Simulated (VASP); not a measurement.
# Li2Se (Fm-3m) in VASP: notebook

Runs on Li2Se. Level: PBEsol. Tasks: elastic constants.

Program: VASP 6.6.1. These are calculated values, not measurements. Logs are shortened: lines on timing, memory, paths and dates and some standing lists are left out, and cuts for length are marked.

### Step 1. The cell of the first run

It takes space group Fm-3m (No. 225, cubic). The conventional cell has a = 5.723 Å, b = 5.723 Å, c = 5.723 Å, α = 90.00°, β = 90.00°, γ = 90.00°. Li (site symmetry -43m) has 4 Se at 2.48 Å and 6 Li at 2.86 Å within 3.3 Å. Within 3.3 Å of Se (site symmetry m-3m) lie 8 Li at 2.48 Å.

### Step 2. Elastic constants, PBEsol

INCAR reads:

```
PREC = Accurate
ENCUT = 750
EDIFF = 1E-8
ISMEAR = 0
SIGMA = 0.01
LREAL = F
LASPH = T
NELM = 120
ALGO = Normal
ISIF = 3
LWAVE = F
LCHARG = F
GGA = PS
NBANDS = 13
IBRION = 6
NFREE = 2
POTIM = 0.015
NSW = 1
GGA_COMPAT = F
```

KPOINTS reads:

```
Automatic mesh
0
Gamma
  6 6 6
```

POSCAR reads:

```
Li2Se
1.0
    0.0000000000      2.8616900136      2.8616900136
    2.8616900136      0.0000000000      2.8616900136
    2.8616900136      2.8616900136      0.0000000000
Li Se
2 1
Direct
    0.2500000000      0.2500000000      0.2500000000
    0.7500000000      0.7500000000      0.7500000000
    0.0000000000      0.0000000000      0.0000000000
```

Potentials or basis: VASP PAW PBE potentials, release 64 (Li_sv, Se).

Launch:

```
> cat potpaw_PBE.64/Li_sv/POTCAR potpaw_PBE.64/Se/POTCAR > POTCAR
> mpirun -np 1 vasp_std > vasp.out
```

OUTCAR:

```text
PREC = Accurate
   ENCUT = 750
   EDIFF = 1E-8
   ISMEAR = 0
   LREAL = F
   LASPH = T
   NELM = 120
   ISIF = 3
   GGA = PS
   IBRION = 6
   NFREE = 2
   POTIM = 0.015
   NSW = 1

 ion  position               nearest neighbor table
   1  0.250  0.250  0.250-   3 2.48   3 2.48   3 2.48   3 2.48
   2  0.750  0.750  0.750-   3 2.48   3 2.48   3 2.48   3 2.48
   3  0.000  0.000  0.000-   2 2.48   2 2.48   2 2.48   1 2.48   1 2.48   1 2.48   2 2.48   1 2.48

  LATTYP: Found a face centered cubic cell.
 ALAT       =     5.7233800272

  Lattice vectors:

 A1 = (   0.0000000000,   2.8616900136,   2.8616900136)
 A2 = (   2.8616900136,   0.0000000000,   2.8616900136)
 A3 = (   2.8616900136,   2.8616900136,   0.0000000000)

Analysis of symmetry for initial positions (statically):
=====================================================================
 Subroutine PRICEL returns:
 Original cell was already a primitive cell.

 Routine SETGRP: Setting up the symmetry group for a
 face centered cubic supercell.

 Subroutine GETGRP returns: Found 48 space group operations
 (whereof 48 operations were pure point group operations)
 out of a pool of 48 trial point group operations.

The static configuration has the point symmetry O_h .

Analysis of symmetry for dynamics (positions and initial velocities):
=====================================================================
 Subroutine PRICEL returns:
 Original cell was already a primitive cell.

 Routine SETGRP: Setting up the symmetry group for a
 face centered cubic supercell.

 Subroutine GETGRP returns: Found 48 space group operations
 (whereof 48 operations were pure point group operations)
 out of a pool of 48 trial point group operations.

The dynamic configuration has the point symmetry O_h .

[... 719 lines left out ...]
      6       0.5785      2.00000
      7       6.4011      0.00000
      8       9.7443      0.00000
      9      10.5662      0.00000
     10      10.8891      0.00000
     11      11.1617      0.00000
     12      11.7626      0.00000
     13      16.1522      0.00000

 [... further k-points ...]

------------------------ aborting loop because EDIFF is reached ----------------------------------------

  FORCE on cell =-STRESS in cart. coord.  units (eV):
  Direction    XX          YY          ZZ          XY          YZ          ZX
  --------------------------------------------------------------------------------------
  -------------------------------------------------------------------------------------
  Total        1.4815264      1.4835049      1.4835049     -0.0000000      0.0000000      0.0000000
  in kB       50.6433248     50.7109577     50.7109577     -0.0000000      0.0000000      0.0000000
  external PRESSURE =      50.6884134 kB  Pullay stress =       0.0000000 kB
[... 18 lines left out ...]
  FREE ENERGIE OF THE ION-ELECTRON SYSTEM (eV)
  ---------------------------------------------------
  free  energy   TOTEN  =       -11.4740006958 eV

  energy  without entropy=      -11.4740006958  energy(sigma->0) =      -11.47400070

 INTERNAL STRAIN TENSORS FROM STRAINED CELLS
 ============================================

 INTERNAL STRAIN TENSOR FOR ION    1 for displacements in x,y,z  (eV/Angst):
          X           Y           Z          XY          YZ          ZX
  --------------------------------------------------------------------------------
  x    -0.00000     0.00000    -0.00000    -0.00000    -2.74811     0.00000
  y    -0.00000     0.00000    -0.00000    -0.00000     0.00000    -2.74784
  z     0.00000     0.00000    -0.00000    -2.74804     0.00000     0.00000

 INTERNAL STRAIN TENSORS FROM DISPLACED ATOMS
 ============================================

 INTERNAL STRAIN TENSOR FOR ION    1 for displacements in x,y,z  (eV/Angst):
          X           Y           Z          XY          YZ          ZX
  --------------------------------------------------------------------------------
  x     0.00000     0.00000     0.00000     0.00000    -2.74491     0.00000
  y     0.00000     0.00000     0.00000     0.00000     0.00000    -2.74491
  z     0.00000     0.00000     0.00000    -2.74491     0.00000     0.00000

 INTERNAL STRAIN TENSOR FOR ION    3 for displacements in x,y,z  (eV/Angst):
          X           Y           Z          XY          YZ          ZX
  --------------------------------------------------------------------------------
  x     0.00000     0.00000     0.00000     0.00000     0.00000     0.00000
  y     0.00000     0.00000     0.00000     0.00000     0.00000     0.00000
  z     0.00000     0.00000     0.00000     0.00000     0.00000     0.00000

 Eigenvectors and eigenvalues of the dynamical matrix
 ----------------------------------------------------

   1 f  =   12.150122 THz    76.341468 2PiTHz  405.284447 cm-1    50.248845 meV
             X         Y         Z           dx          dy          dz
      1.430845  1.430845  1.430845     0.524359    0.110806   -0.461270
      4.292535  4.292535  4.292535    -0.524359   -0.110806    0.461270
      0.000000  0.000000  0.000000     0.000000    0.000000    0.000000
[... 43 lines left out ...]
   9 f/i=    0.001551 THz     0.009743 2PiTHz    0.051724 cm-1     0.006413 meV
             X         Y         Z           dx          dy          dz
      1.430845  1.430845  1.430845    -0.271655    0.039281    0.000186
      4.292535  4.292535  4.292535    -0.271655    0.039281    0.000186
      0.000000  0.000000  0.000000    -0.912100    0.131888    0.000624

--------------------------------------------------------------------------------------------------------

 ELASTIC MODULI CONTR FROM IONIC RELAXATION (kBar)
 Direction    XX          YY          ZZ          XY          YZ          ZX
 --------------------------------------------------------------------------------
 XX          -0.0000     -0.0000     -0.0000      0.0000     -0.0000      0.0000
 YY          -0.0000     -0.0000     -0.0000      0.0000      0.0000     -0.0000
 ZZ          -0.0000     -0.0000     -0.0000      0.0000      0.0000      0.0000
 XY           0.0000      0.0000      0.0000   -121.6524      0.0000     -0.0000
 YZ          -0.0000      0.0000      0.0000      0.0000   -121.6524      0.0000
 ZX           0.0000     -0.0000      0.0000     -0.0000      0.0000   -121.6524
 --------------------------------------------------------------------------------

 TOTAL ELASTIC MODULI (kBar)
 Direction    XX          YY          ZZ          XY          YZ          ZX
 --------------------------------------------------------------------------------
 XX         853.6011    317.3211    317.3211      0.0000     -0.0000      0.0000
 YY         317.3211    853.6011    317.3211     -0.0000     -0.0000      0.0000
 ZZ         317.3211    317.3211    853.6011      0.0000     -0.0000     -0.0000
 XY           0.0000     -0.0000      0.0000    354.0891      0.0000     -0.0000
 YZ          -0.0000     -0.0000     -0.0000      0.0000    354.0891      0.0000
 ZX           0.0000      0.0000     -0.0000     -0.0000      0.0000    354.0891
 --------------------------------------------------------------------------------
```

OSZICAR:

```text
N       E                     dE             d eps       ncg     rms          rms(c)
DAV:   1     0.567193449495E+02    0.56719E+02   -0.68376E+03   416   0.119E+03
DAV:   2    -0.401661819466E+01   -0.60736E+02   -0.57817E+02   494   0.232E+02
DAV:   3    -0.115491584566E+02   -0.75325E+01   -0.74814E+01   781   0.506E+01
[... 190 lines left out ...]
DAV:   3    -0.114740084722E+02    0.88749E-04   -0.59653E-04  1097   0.130E-01    0.314E-02
DAV:   4    -0.114740005258E+02    0.79463E-05   -0.55455E-05  1028   0.468E-02    0.105E-02
DAV:   5    -0.114740007363E+02   -0.21043E-06   -0.28861E-06  1026   0.140E-02    0.311E-03
DAV:   6    -0.114740006897E+02    0.46581E-07   -0.30690E-07  1134   0.339E-03    0.129E-03
DAV:   7    -0.114740006958E+02   -0.61578E-08   -0.43759E-08  1038   0.122E-03
  17 F= -.11474001E+02 E0= -.11474001E+02  d E =-.207479E-28
```

stdout:

```text
POSCAR found type information on POSCAR LiSe
 POSCAR found :  2 types and       3 ions
 scaLAPACK will be used
 -----------------------------------------------------------------------------
|                                                                             |
|                                                                             |
|     You enforced a specific xc type in the INCAR file but a different       |
|     I HOPE YOU KNOW WHAT YOU ARE DOING!                                     |
|                                                                             |
[... 33 lines left out ...]
 Finite differences progress:
 bond charge predicted
 Finite differences progress:
 bond charge predicted
 Finite differences progress:
 bond charge predicted
 Finite differences progress:
 bond charge predicted
 Finite differences progress:
 bond charge predicted
 Finite differences progress:
```

Run time: 12 min. Hardware: 1 thread of AMD EPYC 9755, shared host; peak memory 0.25 GiB.

What came out:

```
Elastic constants C11, C12, C44                         : 90, 37, 35 GPa
Voigt bulk modulus                                      : 55 GPa
Highest phonon frequency at Γ, LO-TO splitting left out : 405 cm⁻¹
```

Phonon frequencies in cm⁻¹ (negative: imaginary):
```csv
q point,frequencies
"(0.000, 0.000, 0.000)",0 0 0 348 348 348 405 405 405
```

Elastic tensor in Voigt notation (GPa, in the Cartesian axes of the cell as first typed):
```
90 37 37  0  0  0
37 90 37  0  0  0
37 37 90  0  0  0
 0  0  0 35  0  0
 0  0  0  0 35  0
 0  0  0  0  0 35
```

Clamped-ion elastic tensor (GPa):
```
90 37 37  0  0  0
37 90 37  0  0  0
37 37 90  0  0  0
 0  0  0 48  0  0
 0  0  0  0 48  0
 0  0  0  0  0 48
```

Note on the elastic constants: the cell is under a pressure of 5.1 GPa, the mean of the first three numbers on the first "in kB" line of OUTCAR. That line isn't among those quoted here. With IBRION = 6, VASP's tables follow a convention in which the nine constants of the upper-left block (C11, C12, …, C33) lack the cell's pressure, while stability, moduli and sound speeds follow from the slopes of stress against strain, which include it. So 5.1 GPa was added to those nine, and the others, such as C44, are unchanged. That makes C11 90 GPa in place of 85, and the Voigt bulk modulus 55 GPa in place of 50. The table in the OUTCAR excerpt is as VASP printed it.

Caveat: the cell is under stress, which shifts elastic constants; the PAW data sets were made with another functional, which shifts forces and pressure a little.

### Step 3. Elastic constants, PBEsol

This run uses another cell than the first one, of 17.51 Å³/atom.

INCAR reads:

```
PREC = Accurate ; ENCUT = 750
EDIFF = 1E-8 ; ISMEAR = 0
SIGMA = 0.01 ; LREAL = False
LASPH = True ; NELM = 120
ALGO = Normal ; ISIF = 3
LWAVE = False ; LCHARG = False
GGA = PS ; NBANDS = 13
IBRION = 6 ; NFREE = 2
POTIM = 0.015 ; NSW = 1
GGA_COMPAT = False
```

KPOINTS is that of step 2.

POSCAR reads:

```
Li2Se
1.0
    0.0000000000      2.9723761877      2.9723761877
    2.9723761877      0.0000000000      2.9723761877
    2.9723761877      2.9723761877      0.0000000000
Li Se
2 1
Direct
    0.2500000000      0.2500000000      0.2500000000
    0.7500000000      0.7500000000      0.7500000000
    0.0000000000      0.0000000000      0.0000000000
```

Potentials or basis: VASP PAW PBE potentials, release 64 (Li_sv, Se).

Launch:

```
> cat potpaw_PBE.64/Li_sv/POTCAR potpaw_PBE.64/Se/POTCAR > POTCAR
> mpirun -np 1 vasp_std > vasp.out
```

Run time: 14 min. Hardware: 1 thread of AMD EPYC 9755, shared host; peak memory 0.31 GiB.

Results (log left out):

```
Elastic constants C11, C12, C44                         : 69, 19, 29 GPa
Voigt bulk modulus                                      : 36 GPa
Highest phonon frequency at Γ, LO-TO splitting left out : 351 cm⁻¹
```

Phonon frequencies in cm⁻¹ (negative: imaginary):
```tsv
q point	frequencies
(0.000, 0.000, 0.000)	0 0 0 287 287 287 351 351 351
```

Elastic tensor in Voigt notation (GPa, in the Cartesian axes of the cell as first typed):
```
69 19 19  0  0  0
19 69 19  0  0  0
19 19 69  0  0  0
 0  0  0 29  0  0
 0  0  0  0 29  0
 0  0  0  0  0 29
```

Clamped-ion elastic tensor (GPa):
```
69 19 19  0  0  0
19 69 19  0  0  0
19 19 69  0  0  0
 0  0  0 33  0  0
 0  0  0  0 33  0
 0  0  0  0  0 33
```

Caveat: the PAW data sets were made with another functional, which shifts forces and pressure a little.

### Step 4. Elastic constants, PBEsol

This run uses another cell than the first one, of 17.51 Å³/atom.

INCAR reads:

```
SYSTEM = Li2Se
PREC = Accurate ; ENCUT = 750
EDIFF = 1E-8 ; ISMEAR = 0
SIGMA = 0.01 ; LREAL = .FALSE.
LASPH = .TRUE. ; NELM = 120
ALGO = Normal ; ISIF = 3
LWAVE = .FALSE. ; LCHARG = .TRUE.
GGA = PS ; NBANDS = 13
IBRION = 6 ; NFREE = 2
POTIM = 0.015 ; NSW = 1
GGA_COMPAT = .FALSE.
```

KPOINTS reads:

```
Automatic mesh
0
G
  6 6 6
  0 0 0
```

POSCAR is that of step 3.

Launch:

```
> cat potpaw_PBE.64/Li_sv/POTCAR potpaw_PBE.64/Se/POTCAR > POTCAR
> mpirun -np 1 vasp_std > vasp.out
```

It took 14 min on 1 thread of AMD EPYC 9755, shared host; peak memory 0.32 GiB.

Results (log left out):

```yaml
Elastic_constants_C11_C12_C44: 69, 19, 29 GPa
Voigt_bulk_modulus: 36 GPa
Highest_phonon_frequency_at_Γ_LO-TO_splitting_left_out: 351 cm⁻¹
```

Phonon frequencies in cm⁻¹ (negative: imaginary):
| q point | frequencies |
| --- | --- |
| (0.000, 0.000, 0.000) | 0 0 0 287 287 287 351 351 351 |

Elastic tensor in Voigt notation (GPa, in the Cartesian axes of the cell as first typed):
```
69 19 19  0  0  0
19 69 19  0  0  0
19 19 69  0  0  0
 0  0  0 29  0  0
 0  0  0  0 29  0
 0  0  0  0  0 29
```

Clamped-ion elastic tensor (GPa):
```
69 19 19  0  0  0
19 69 19  0  0  0
19 19 69  0  0  0
 0  0  0 33  0  0
 0  0  0  0 33  0
 0  0  0  0  0 33
```

Caveat: the PAW data sets were made with another functional, which shifts forces and pressure a little.
